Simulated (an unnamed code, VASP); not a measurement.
B: VASP beside the unnamed code

```
B
1.0
     0.00000    2.00146    2.00146
     2.00146    0.00000    2.00146
     2.00146    2.00146    0.00000
B
2
Direct
  0.12500 0.12500 0.12500
  0.87500 0.87500 0.87500
```

Alike in both runs: functional LDA; k mesh 13 × 13 × 13; occupations fermi-dirac, width 0.1 eV; no spin polarisation.

The unnamed code relaxed the structure, and its values are those at the end. VASP's run is a single point on that final structure, the one shown.

|  | VASP | unnamed code |
| --- | --- | --- |
| version | VASP 6.6.1 | unnamed code |
| potentials or method | VASP PAW LDA potentials, release 64 (B), cutoff 520 eV | plane waves (420 eV) with PAW, scalar-relativistic |
| valence electrons in the cell | 6 | 6 |

```csv
,VASP,unnamed code,unnamed code less VASP
pressure (GPa),0.2,0.0,-0.23
```

LDA's correlation is that of Perdew and Zunger in VASP and of Perdew and Wang (1992) in the unnamed code.
